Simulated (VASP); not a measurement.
Wanted: the native input for a VASP 6.6.1 run.

```yaml
Task: single point
Functional: PBE
Potentials_or_basis: VASP PAW PBE potentials, release 64 (Al, Co, Ni)
Cutoff: 520 eV
k_mesh: 8 × 4 × 4
Occupations: gaussian, width 0.2 eV
Spin: no spin polarisation
Dipole_correction: no
Further_INCAR_settings: ALGO = Fast; EDIFF = 1e-06; NBANDS = 50
```

The structure of Al3CoNi2 lies in POSCAR:

```
Al3CoNi2
1.0
    0.0000000000     -2.8524205900      0.0000000000
   -5.7048411800      0.0000000000      0.0000000000
    0.0000000000      0.0000000000     -8.8099449722
Al Co Ni
6 2 4
Direct
    0.5000000000      0.7500000000      1.0000000000
    0.5000000000      0.2500000000      1.0000000000
    0.5000000000      0.7500000000      0.6637464162
    0.5000000000      0.2500000000      0.6637464162
    0.5000000000      0.7500000000      0.3362535838
    0.5000000000      0.2500000000      0.3362535838
    1.0000000000      0.5000000000      0.5000000000
    0.0000000000      0.0000000000      0.5000000000
    1.0000000000      1.0000000000      0.1687988168
    1.0000000000      0.5000000000      0.1687988168
    0.0000000000      1.0000000000      0.8312011832
    1.0000000000      0.5000000000      0.8312011832
```

These files were run (other wordings do the same):

INCAR

```
SYSTEM = Al3CoNi2
PREC = Accurate
ENCUT = 520
EDIFF = 1E-6
ISMEAR = 0
SIGMA = 0.2
LREAL = .False.
LASPH = .True.
NELM = 100
ALGO = Fast
ISIF = 2
LWAVE = .False.
LCHARG = .False.
GGA = PE
NBANDS = 50
```

KPOINTS

```
Automatic mesh
0
Gamma
  8 4 4
  0 0 0
```

Potentials or basis: VASP PAW PBE potentials, release 64 (Al, Co, Ni).

Launch:

```sh
$ cat potpaw_PBE.64/Al/POTCAR potpaw_PBE.64/Co/POTCAR potpaw_PBE.64/Ni/POTCAR > POTCAR
$ mpirun -np 1 vasp_std > vasp.out
```

It gave:

The pressure is 0.1 GPa, the largest force is 0.039 eV/Å and the band gap on the k mesh is zero (bands 38 and 39 overlap by 1.59 eV).

Caveat: the run has no spin polarisation.

Run time: 3.4 min on 1 thread of Intel(R) Xeon(R) Platinum 8559C (Emerald Rapids), with other jobs on the host, peak memory 0.42 GiB.
